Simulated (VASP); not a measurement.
# C (Fd-3m) in VASP: a series of runs

Runs on C. Level: PBEsol. Tasks: elastic constants.

All numbers are computed with VASP 6.6.1; they aren't measurements. Logs are shortened: lines on timing, memory, paths and dates and some standing lists are left out, and cuts for length are marked.

## Step 1: The cell of the first run

Symmetry: Fd-3m, No. 227, cubic system. Conventional cell: a = 3.543 Å, b = 3.543 Å, c = 3.543 Å, α = 90.00°, β = 90.00°, γ = 90.00°. Within 2.0 Å of C (site symmetry -43m) lie 4 C at 1.53 Å.

## Step 2: Elastic constants, PBEsol

File INCAR:

```
SYSTEM = C
ALGO = Normal
EDIFF = 1E-8
ENCUT = 600
GGA = PS
IBRION = 6
ISIF = 3
ISMEAR = 0
LASPH = .TRUE.
LCHARG = .FALSE.
LREAL = .FALSE.
LWAVE = .FALSE.
NELM = 80
NFREE = 2
NSW = 1
POTIM = 0.015
PREC = Accurate
SIGMA = 0.01
```

File KPOINTS:

```
k-points
0
G
  10 10 10
  0 0 0
```

File POSCAR:

```
C
1.0
    0.0000000000      1.7717304618      1.7717304618
    1.7717304618      0.0000000000      1.7717304618
    1.7717304618      1.7717304618      0.0000000000
C
2
Direct
    0.5000000000      0.5000000000      0.5000000000
    0.7500000000      0.7500000000      0.7500000000
```

Potentials or basis: VASP PAW PBE potentials, release 64 (C).

The run is started by

```
$ cat potpaw_PBE.64/C/POTCAR > POTCAR
$ mpirun -np 1 vasp_std > vasp.out
```

OUTCAR:

```text
SYSTEM = C
   EDIFF = 1E-8
   ENCUT = 600
   GGA = PS
   IBRION = 6
   ISIF = 3
   ISMEAR = 0
   LASPH = .TRUE.
   LREAL = .FALSE.
   NELM = 80
   NFREE = 2
   NSW = 1
   POTIM = 0.015
   PREC = Accurate

 ion  position               nearest neighbor table
   1  0.500  0.500  0.500-   2 1.53   2 1.53   2 1.53   2 1.53
   2  0.750  0.750  0.750-   1 1.53   1 1.53   1 1.53   1 1.53

  LATTYP: Found a face centered cubic cell.
 ALAT       =     3.5434609236

  Lattice vectors:

 A1 = (   0.0000000000,   1.7717304618,   1.7717304618)
 A2 = (   1.7717304618,   0.0000000000,   1.7717304618)
 A3 = (   1.7717304618,   1.7717304618,   0.0000000000)

Analysis of symmetry for initial positions (statically):
=====================================================================
 Subroutine PRICEL returns:
 Original cell was already a primitive cell.

 Routine SETGRP: Setting up the symmetry group for a
 face centered cubic supercell.

 Subroutine GETGRP returns: Found 48 space group operations
 (whereof 24 operations were pure point group operations)
 out of a pool of 48 trial point group operations.

The static configuration has the point symmetry T_d .
 The point group associated with its full space group is O_h .

Analysis of symmetry for dynamics (positions and initial velocities):
=====================================================================
 Subroutine PRICEL returns:
 Original cell was already a primitive cell.

 Routine SETGRP: Setting up the symmetry group for a
 face centered cubic supercell.

 Subroutine GETGRP returns: Found 48 space group operations
 (whereof 24 operations were pure point group operations)
 out of a pool of 48 trial point group operations.

The dynamic configuration has the point symmetry T_d .
 The point group associated with its full space group is O_h .

 Subroutine INISYM returns: Found 48 space group operations
 (whereof 24 operations are pure point group operations),
 and found     1 'primitive' translations

----------------------------------------------------------------------------------------

                                     Primitive cell

  volume of cell :      11.1230

  direct lattice vectors                    reciprocal lattice vectors
     0.000000000  1.771730462  1.771730462    -0.282209970  0.282209970  0.282209970
     1.771730462  0.000000000  1.771730462     0.282209970 -0.282209970  0.282209970
     1.771730462  1.771730462  0.000000000     0.282209970  0.282209970 -0.282209970

  length of vectors
     2.505605248  2.505605248  2.505605248     0.488802006  0.488802006  0.488802006

  position of ions in fractional coordinates (direct lattice)
     0.500000000  0.500000000  0.500000000
     0.750000000  0.750000000  0.750000000

  ion indices of the primitive-cell ions
   primitive index   ion index
                 1           1
                 2           2

----------------------------------------------------------------------------------------

 KPOINTS: k-points

Automatic generation of k-mesh.
 Grid dimensions read from file:
 generate k-points for:   10   10   10

 Generating k-lattice:

  Cartesian coordinates                     Fractional coordinates (reciprocal lattice)
    -0.028220997  0.028220997  0.028220997     0.100000000  0.000000000  0.000000000
     0.028220997 -0.028220997  0.028220997     0.000000000  0.100000000  0.000000000
     0.028220997  0.028220997 -0.028220997     0.000000000  0.000000000  0.100000000

  Length of vectors
     0.048880201  0.048880201  0.048880201

[... 107 lines left out ...]
  Direction    XX          YY          ZZ          XY          YZ          ZX
  --------------------------------------------------------------------------------------
  -------------------------------------------------------------------------------------
  Total        0.3106201      0.3106201      0.3106201      0.0000000      0.0000000      0.0000000
  in kB       44.7421908     44.7421908     44.7421908      0.0000000      0.0000000      0.0000000
  external PRESSURE =      44.7421908 kB  Pullay stress =       0.0000000 kB
[... 89 lines left out ...]
  FREE ENERGIE OF THE ION-ELECTRON SYSTEM (eV)
  ---------------------------------------------------
  free  energy   TOTEN  =       -19.2389371388 eV

  energy  without entropy=      -19.2389371388  energy(sigma->0) =      -19.23893714

 E-fermi :   9.9616     XC(G=0): -13.4565

 val. band max:        9.8538458550   @ k =   0.0000   0.0000   0.0000
 cond. band min:      13.7056570525   @ k =   0.4000   0.0000   0.4000
 fundamental gap:      3.8518111974
 Fermi energy:         9.9615898943

 k-point     1 :       0.0000    0.0000    0.0000
  band No.  band energies     occupation
      1     -11.8079      2.00000
      2       9.6247      2.00000
      3       9.8538      2.00000
      4       9.8538      2.00000
      5      15.2714      0.00000
      6      15.2714      0.00000
      7      15.4535      0.00000
      8      23.2504      0.00000
[... 243 lines left out ...]
 k-point    24 :       0.4000    0.3000    0.0000
  band No.  band energies     occupation
      1      -7.2702      2.00000
      2       1.5958      2.00000
      3       3.7620      2.00000
      4       4.4972      2.00000
      5      14.6978      0.00000
      6      17.8134      0.00000
      7      23.8601      0.00000
      8      23.9006      0.00000

 [... further k-points ...]

[... ionic steps 4 to 12 ...]

--------------------------------------- Ionic step       13  -------------------------------------------

 number of electron       7.9999999 magnetization

------------------------ aborting loop because EDIFF is reached ----------------------------------------
[... 67 lines left out ...]
--------------------------------------- Ionic step       15  -------------------------------------------

 number of electron       7.9999999 magnetization

 Free energy of the ion-electron system (eV)
  ---------------------------------------------------
  ext. energy  EPLUGINS =         0.00000000
  ---------------------------------------------------
  free energy    TOTEN  =       -19.24788315 eV

  energy without entropy =      -19.24788315  energy(sigma->0) =      -19.24788315

 E-fermi :  10.2974     XC(G=0): -13.5300

 val. band max:       10.2281579622   @ k =   0.0000   0.0000   0.0000
 cond. band min:      14.0685175784   @ k =   0.4000   0.4000   0.0000
 fundamental gap:      3.8403596163
 Fermi energy:        10.2974010189

 k-point     1 :       0.0000    0.0000    0.0000
  band No.  band energies     occupation
      1     -11.7933      2.00000
      2       9.7601      2.00000
      3       9.9974      2.00000
      4      10.2282      2.00000
      5      15.3836      0.00000
      6      15.5835      0.00000
      7      15.7945      0.00000
      8      23.8116      0.00000
[... 282 lines left out ...]
  FREE ENERGIE OF THE ION-ELECTRON SYSTEM (eV)
  ---------------------------------------------------
  free  energy   TOTEN  =       -19.2478831523 eV

  energy  without entropy=      -19.2478831523  energy(sigma->0) =      -19.24788315

 INTERNAL STRAIN TENSORS FROM STRAINED CELLS
 ============================================

 INTERNAL STRAIN TENSOR FOR ION    1 for displacements in x,y,z  (eV/Angst):
          X           Y           Z          XY          YZ          ZX
  --------------------------------------------------------------------------------
  x    -0.00000    -0.00000    -0.00000    -0.00000     4.55370     0.00000
  y    -0.00000     0.00000    -0.00000     0.00000     0.00000     4.55349
  z    -0.00000    -0.00000    -0.00000     4.55422     0.00000     0.00000

 INTERNAL STRAIN TENSORS FROM DISPLACED ATOMS
 ============================================

 INTERNAL STRAIN TENSOR FOR ION    1 for displacements in x,y,z  (eV/Angst):
          X           Y           Z          XY          YZ          ZX
  --------------------------------------------------------------------------------
  x     0.00000     0.00000     0.00000     0.00000     4.55176     0.00000
  y     0.00000     0.00000     0.00000     0.00000     0.00000     4.55176
  z     0.00000     0.00000     0.00000     4.55176     0.00000     0.00000

 INTERNAL STRAIN TENSOR FOR ION    2 for displacements in x,y,z  (eV/Angst):
          X           Y           Z          XY          YZ          ZX
  --------------------------------------------------------------------------------
  x     0.00000     0.00000     0.00000     0.00000    -4.55176     0.00000
  y     0.00000     0.00000     0.00000     0.00000     0.00000    -4.55176
  z     0.00000     0.00000     0.00000    -4.55176     0.00000     0.00000

 Eigenvectors and eigenvalues of the dynamical matrix
 ----------------------------------------------------

   1 f  =   39.613865 THz   248.901255 2PiTHz 1321.376308 cm-1   163.829708 meV
             X         Y         Z           dx          dy          dz
      1.771730  1.771730  1.771730     0.707107    0.000000    0.000000
      2.657596  2.657596  2.657596    -0.707107    0.000000    0.000000
[... 16 lines left out ...]
   5 f  =    0.000000 THz     0.000000 2PiTHz    0.000000 cm-1     0.000000 meV
             X         Y         Z           dx          dy          dz
      1.771730  1.771730  1.771730     0.707107    0.000000    0.000000
      2.657596  2.657596  2.657596     0.707107    0.000000    0.000000

   6 f/i=    0.000000 THz     0.000003 2PiTHz    0.000014 cm-1     0.000002 meV
             X         Y         Z           dx          dy          dz
      1.771730  1.771730  1.771730     0.000000    0.358781    0.609325
      2.657596  2.657596  2.657596     0.000000    0.358781    0.609325

--------------------------------------------------------------------------------------------------------

 ELASTIC MODULI CONTR FROM IONIC RELAXATION (kBar)
 Direction    XX          YY          ZZ          XY          YZ          ZX
 --------------------------------------------------------------------------------
 XX           0.0000      0.0000      0.0000      0.0000      0.0000      0.0000
 YY           0.0000      0.0000      0.0000      0.0000      0.0000      0.0000
 ZZ           0.0000      0.0000      0.0000      0.0000      0.0000      0.0000
 XY           0.0000      0.0000      0.0000    -77.3935      0.0000      0.0000
 YZ           0.0000      0.0000      0.0000      0.0000    -77.3935      0.0000
 ZX           0.0000      0.0000      0.0000      0.0000      0.0000    -77.3935
 --------------------------------------------------------------------------------

 TOTAL ELASTIC MODULI (kBar)
 Direction    XX          YY          ZZ          XY          YZ          ZX
 --------------------------------------------------------------------------------
 XX       10859.3146   1484.5916   1484.5916     -0.0000      0.0000     -0.0000
 YY        1484.5916  10859.3146   1484.5916      0.0000      0.0000      0.0000
 ZZ        1484.5916   1484.5916  10859.3146      0.0000      0.0000     -0.0000
 XY          -0.0000      0.0000      0.0000   5867.7249      0.0000      0.0000
 YZ           0.0000      0.0000      0.0000      0.0000   5867.7249      0.0000
 ZX          -0.0000      0.0000     -0.0000      0.0000      0.0000   5867.7249
 --------------------------------------------------------------------------------
```

It took 63 s on 1 thread of Intel Xeon 6975P-C (Granite Rapids), shared host; peak memory 0.16 GiB.

What came out:

```
Elastic constants C11, C12, C44 : 1090, 153, 587 GPa
Voigt bulk modulus              : 465 GPa
Highest phonon frequency at Γ   : 1321 cm⁻¹
```

Phonon frequencies in cm⁻¹ (negative: imaginary):
```
              q point           frequencies
(0.000, 0.000, 0.000)  0 0 0 1321 1321 1321
```

Elastic tensor in Voigt notation (GPa, in the Cartesian axes of the cell as first typed):
```
1090  153  153    0    0    0
 153 1090  153    0    0    0
 153  153 1090    0    0    0
   0    0    0  587    0    0
   0    0    0    0  587    0
   0    0    0    0    0  587
```

Clamped-ion elastic tensor (GPa):
```
1090  153  153    0    0    0
 153 1090  153    0    0    0
 153  153 1090    0    0    0
   0    0    0  595    0    0
   0    0    0    0  595    0
   0    0    0    0    0  595
```

Pressure term: the cell is under a pressure of 4.5 GPa, the mean of the first three numbers on the first "in kB" line of OUTCAR. By the convention of its IBRION = 6 tables, VASP leaves the pressure out of the nine constants of the upper-left block (C11, C12, …, C33). The slopes of stress against strain, which give the moduli and decide stability, include it. So 4.5 GPa was added to those nine, and the others, such as C44, are unchanged. That makes C11 1090 GPa in place of 1086, and the Voigt bulk modulus 465 GPa in place of 461. The table in the OUTCAR excerpt is as VASP printed it.

Caveat: the cell is under stress, which shifts elastic constants; the PAW data sets were made with another functional, which shifts forces and pressure a little.

## Step 3: Elastic constants, PBEsol

This run uses another cell than the first one, of 5.60 Å³/atom, 1.007 times its volume.

File INCAR:

```
ALGO = Normal ; EDIFF = 1E-8
ENCUT = 600 ; GGA = PS
IBRION = 6 ; ISIF = 3
ISMEAR = 0 ; LASPH = T
LCHARG = F ; LREAL = F
LWAVE = F ; NELM = 100
NFREE = 2 ; NSW = 1
POTIM = 0.015 ; PREC = Accurate
SIGMA = 0.01
```

File KPOINTS:

```
k-points
0
Gamma
  10 10 10
```

File POSCAR:

```
C
1.0
    0.0000000000      1.7756212552      1.7756212552
    1.7756212552      0.0000000000      1.7756212552
    1.7756212552      1.7756212552      0.0000000000
C
2
Direct
    0.5000000000      0.5000000000      0.5000000000
    0.7500000000      0.7500000000      0.7500000000
```

Potentials or basis: VASP PAW PBE potentials, release 64 (C).

The run is started by

```
$ cat potpaw_PBE.64/C/POTCAR > POTCAR
$ mpirun -np 1 vasp_std > vasp.out
```

Wall time 63 s (1 thread of Intel Xeon 6975P-C (Granite Rapids), shared host); peak memory 0.16 GiB.

Results (log left out):

```yaml
Elastic_constants_C11_C12_C44: 1075, 144, 578 GPa
Voigt_bulk_modulus: 454 GPa
Highest_phonon_frequency_at_Γ: 1313 cm⁻¹
```

Phonon frequencies in cm⁻¹ (negative: imaginary):
```csv
q point,frequencies
"(0.000, 0.000, 0.000)",0 0 0 1313 1313 1313
```

Elastic tensor in Voigt notation (GPa, in the Cartesian axes of the cell as first typed):
```
1075  144  144    0    0    0
 144 1075  144    0    0    0
 144  144 1075    0    0    0
   0    0    0  578    0    0
   0    0    0    0  578    0
   0    0    0    0    0  578
```

Clamped-ion elastic tensor (GPa):
```
1075  144  144    0    0    0
 144 1075  144    0    0    0
 144  144 1075    0    0    0
   0    0    0  585    0    0
   0    0    0    0  585    0
   0    0    0    0    0  585
```

Pressure term: here the cell is under a pressure of 1.4 GPa, so 1.4 GPa was added to the nine constants of the upper-left block (C11, C12, …, C33). That makes C11 1075 GPa in place of 1074, and the Voigt bulk modulus 454 GPa in place of 453.

Caveat: the cell is under stress, which shifts elastic constants; the PAW data sets were made with another functional, which shifts forces and pressure a little.

## Step 4: Elastic constants, PBEsol

This run uses another cell than the first one, of 5.59 Å³/atom, 1.004 times its volume.

File INCAR:

```
SYSTEM = C
ALGO = Normal ; EDIFF = 1E-8
ENCUT = 600 ; GGA = PS
IBRION = 6 ; ISIF = 3
ISMEAR = 0 ; LASPH = .True.
LCHARG = .True. ; LREAL = .False.
LWAVE = .False. ; NBANDS = 11
NELM = 100 ; NFREE = 2
NSW = 1 ; POTIM = 0.015
PREC = Accurate ; SIGMA = 0.01
```

File KPOINTS:

```
k-points
0
Gamma
  10 10 10
  0 0 0
```

File POSCAR:

```
C
1.0
    0.0000000000      1.7743499293      1.7743499293
    1.7743499293      0.0000000000      1.7743499293
    1.7743499293      1.7743499293      0.0000000000
C
2
Direct
    0.5000000000      0.5000000000      0.5000000000
    0.7500000000      0.7500000000      0.7500000000
```

The run is started by

```
$ cat potpaw_PBE.64/C/POTCAR > POTCAR
$ mpirun -np 1 vasp_std > vasp.out
```

Run time: 81 s. Hardware: 1 thread of Intel Xeon 6975P-C (Granite Rapids), shared host; peak memory 0.18 GiB.

It converged, with:

```
Elastic constants C11, C12, C44 : 1080, 147, 581 GPa
Voigt bulk modulus              : 458 GPa
Highest phonon frequency at Γ   : 1316 cm⁻¹
```

Phonon frequencies in cm⁻¹ (negative: imaginary):
```
              q point           frequencies
(0.000, 0.000, 0.000)  0 0 0 1316 1316 1316
```

Elastic tensor in Voigt notation (GPa, in the Cartesian axes of the cell as first typed):
```
1080  147  147    0    0    0
 147 1080  147    0    0    0
 147  147 1080    0    0    0
   0    0    0  581    0    0
   0    0    0    0  581    0
   0    0    0    0    0  581
```

Clamped-ion elastic tensor (GPa):
```
1080  147  147    0    0    0
 147 1080  147    0    0    0
 147  147 1080    0    0    0
   0    0    0  588    0    0
   0    0    0    0  588    0
   0    0    0    0    0  588
```

Pressure term: here the cell is under a pressure of 2.4 GPa, so 2.4 GPa was added to the nine constants of the upper-left block (C11, C12, …, C33). That makes C11 1080 GPa in place of 1078, and the Voigt bulk modulus 458 GPa in place of 456.

Caveat: the cell is under stress, which shifts elastic constants; the PAW data sets were made with another functional, which shifts forces and pressure a little.

## Step 5: Elastic constants, PBEsol

This run uses another cell than the first one, of 5.61 Å³/atom, 1.009 times its volume.

File INCAR:

```
SYSTEM = C
PREC = Accurate ; ENCUT = 600
EDIFF = 1E-8 ; ISMEAR = 0
SIGMA = 0.01 ; LREAL = .FALSE.
LASPH = .TRUE. ; NELM = 60
ALGO = Normal ; ISIF = 3
LWAVE = .FALSE. ; LCHARG = .FALSE.
GGA = PS ; NBANDS = 11
IBRION = 6 ; NFREE = 2
POTIM = 0.015 ; NSW = 1
```

File KPOINTS:

```
Automatic mesh
0
G
  10 10 10
  0 0 0
```

File POSCAR:

```
C
1.0
    0.0000000000      1.7769046376      1.7769046376
    1.7769046376      0.0000000000      1.7769046376
    1.7769046376      1.7769046376      0.0000000000
C
2
Direct
    0.5000000000      0.5000000000      0.5000000000
    0.7500000000      0.7500000000      0.7500000000
```

The run is started by

```
$ cat potpaw_PBE.64/C/POTCAR > POTCAR
$ mpirun -np 1 vasp_std > vasp.out
```

Wall time 97 s (1 thread of Intel Xeon 6975P-C (Granite Rapids), shared host); peak memory 0.18 GiB.

The run converged. Its results:

```yaml
Elastic_constants_C11_C12_C44: 1070, 141, 576 GPa
Voigt_bulk_modulus: 451 GPa
Highest_phonon_frequency_at_Γ: 1310 cm⁻¹
```

Phonon frequencies in cm⁻¹ (negative: imaginary):
| q point | frequencies |
| --- | --- |
| (0.000, 0.000, 0.000) | 0 0 0 1310 1310 1310 |

Elastic tensor in Voigt notation (GPa, in the Cartesian axes of the cell as first typed):
```
1070  141  141    0    0    0
 141 1070  141    0    0    0
 141  141 1070    0    0    0
   0    0    0  576    0    0
   0    0    0    0  576    0
   0    0    0    0    0  576
```

Clamped-ion elastic tensor (GPa):
```
1070  141  141    0    0    0
 141 1070  141    0    0    0
 141  141 1070    0    0    0
   0    0    0  582    0    0
   0    0    0    0  582    0
   0    0    0    0    0  582
```

Pressure term: here the cell is under a pressure of 0.44 GPa, so 0.44 GPa was added to the nine constants of the upper-left block (C11, C12, …, C33).

Caveat: the PAW data sets were made with another functional, which shifts forces and pressure a little.
